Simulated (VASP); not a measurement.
PtSe2: single point with PBE+D4

The system is PtSe2, a sheet with vacuum.

```xyz
3
Lattice="3.7300 0.0000 0.0000 -1.8650 3.2303 0.0000 0.0000 0.0000 16.6200" Properties=species:S:1:pos:R:3 pbc="T T T"
Se    0.0000    2.1535    7.0000
Se    1.8650    1.0768    9.6200
Pt    0.0000    0.0000    8.3100
```

* Program: VASP 6.6.1
* Task: single point
* Functional: PBE
* Dispersion: D4
* Potentials or basis: VASP PAW PBE potentials, release 64 (Se, Pt)
* Cutoff: 400 eV
* k mesh: 12 × 12 × 1
* Occupations: gaussian, width 0.03 eV
* Spin: no spin polarisation
* Dipole correction: yes
* Further INCAR settings: ALGO = Normal; EDIFF = 1e-06; NBANDS = 18; NELMDL = -8

```json
{"Largest force": "0.013 eV/Å", "Band gap on the k mesh": "1.40 eV (least direct gap 1.61 eV)", "Dispersion energy per atom": "-0.336 eV"}
```

Forces on the atoms (eV/Å):
```
Se   0.000  0.000  0.013
Se   0.000  0.000 -0.013
Pt   0.000  0.000  0.000
```

Levels at points of the mesh, in eV from the valence-band top:
```csv
k point,band 9,band 10,band 11,band 12,band 13,band 14
"(0.00, 0.00, 0.00)",-0.59,0.00,0.00,2.97,2.97,4.52
"(0.50, 0.00, 0.00)",-1.94,-1.81,-1.38,2.40,2.72,4.71
```

Wall time 110 s on 1 thread of Intel Xeon 8481C, with other jobs on the host, peak memory 0.25 GiB.

Caveat: spin-orbit coupling is left out, which moves the levels of the heavy elements.
